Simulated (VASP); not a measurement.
Set up this calculation in VASP 6.6.1, as the native input.

- Task: single point
- Functional: BLYP
- Potentials or basis: VASP PAW PBE potentials, release 64 (Os)
- Cutoff: 520 eV
- k mesh: 15 × 15 × 4
- Occupations: fermi-dirac, width 0.1 eV
- Spin: no spin polarisation
- Dipole correction: no
- Further INCAR settings: ALGO = Normal; EDIFF = 1e-06; NBANDS = 24

The structure of Os lies in POSCAR:

```
Os
1.0
    2.8559487397      0.0000000000      0.0000000000
   -1.4279743698      2.4733241605      0.0000000000
    0.0000000000      0.0000000000      9.1561169032
Os
4
Direct
    0.0000000000      1.0000000000      0.0000000000
    1.0000000000      1.0000000000      0.5000000000
    0.3333333333      0.6666666667      0.2500000000
    0.6666666667      0.3333333333      0.7500000000
```

These files were run (other wordings do the same):

INCAR

```
AGGAC    = 1.0          
AGGAX    = 1.0          
ALDAC    = 0.0          
ALDAX    = 1.0          
ALGO     = Normal         # electronic algorithm
EDIFF    = 1E-6           # SCF threshold, eV
ENCUT    = 520            # plane-wave cutoff, eV
GGA      = B5             # functional
ISIF     = 2              # what is computed and relaxed
ISMEAR   = -1             # smearing method
LASPH    = True           # aspherical terms in the spheres
LCHARG   = False          # write CHGCAR
LREAL    = False          # projectors in reciprocal space
LWAVE    = False          # write WAVECAR
NBANDS   = 24             # bands
NELM     = 60             # most SCF steps
PREC     = Accurate       # precision mode
SIGMA    = 0.1            # smearing width, eV
```

KPOINTS

```
k-points
0
Gamma
  15 15 4
```

Potentials or basis: VASP PAW PBE potentials, release 64 (Os).

Command:

```sh
$ cat potpaw_PBE.64/Os/POTCAR > POTCAR
$ mpirun -np 1 vasp_std > vasp.out
```

Results of the run:

| Item | Value |
| --- | --- |
| Pressure | -20.0 GPa |
| Band gap on the k mesh | zero (bands 16 and 17 overlap by 2.84 eV) |

Caveat: the cell stands under tension; the PAW data sets were made with another functional, which shifts forces and pressure a little; spin-orbit coupling is left out, which moves the levels of the heavy elements.

Run time: 3.2 min on 1 thread of AMD EPYC 7R13 (shared host), peak memory 0.25 GiB.
